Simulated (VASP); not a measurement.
Write the native input for VASP 6.6.1 that does the following.

```yaml
Task: single point
Functional: PBE
Potentials_or_basis: VASP PAW PBE potentials, release 64 (Ge_d, B, P)
Cutoff: 520 eV
k_mesh: 6 × 6 × 4
Occupations: gaussian, width 0.1 eV
Spin: no spin polarisation
Dipole_correction: no
Further_INCAR_settings: ALGO = Normal; EDIFF = 1e-06; NBANDS = 24
```

The structure of GeB4P lies in POSCAR:

```
GeB4P
1.0
    2.7657620716      0.0000000000      0.0000000000
    0.0000000000      2.7657620716      0.0000000000
    0.0000000000      0.0000000000      7.7918311950
Ge B P
1 4 1
Direct
    0.0000000000      0.0000000000      0.0000000000
    0.5000000000      0.0000000000      0.7058450068
    0.0000000000      0.5000000000      0.2941549932
    0.5000000000      0.0000000000      0.2941549932
    0.0000000000      0.5000000000      0.7058450068
    0.5000000000      0.5000000000      0.5000000000
```

The cell was generated, and may not be a known phase.

The input as run:

INCAR

```
  PREC = Accurate
  ENCUT = 520
  EDIFF = 1E-6
  ISMEAR = 0
  SIGMA = 0.1
  LREAL = False
  LASPH = True
  NELM = 60
  ALGO = Normal
  ISIF = 2
  LWAVE = False
  LCHARG = True
  GGA = PE
  LELF = True
  LVHAR = True
  NBANDS = 24
```

KPOINTS

```
Automatic mesh
0
Gamma
  6 6 4
```

Potentials or basis: VASP PAW PBE potentials, release 64 (Ge_d, B, P).

Run with:

```console
$ cat potpaw_PBE.64/Ge_d/POTCAR potpaw_PBE.64/B/POTCAR potpaw_PBE.64/P/POTCAR > POTCAR
$ mpirun -np 1 vasp_std > vasp.out
```

Results of the run:

| Item | Value |
| --- | --- |
| Pressure | -0.1 GPa |
| Largest force | 0.011 eV/Å |
| Band gap on the k mesh | zero (an odd number of electrons rules out a gap without spin polarisation) |

Caveat: the k points lie up to 0.38 Å⁻¹ apart, too coarse for converged energies and pressures of a metal; an odd number of electrons without spin polarisation forces a metal; a magnetic or distorted state may lie lower.

Wall time 24 s on 1 thread of Intel(R) Xeon(R) Platinum 8559C (Emerald Rapids) (shared host), peak memory 0.19 GiB.
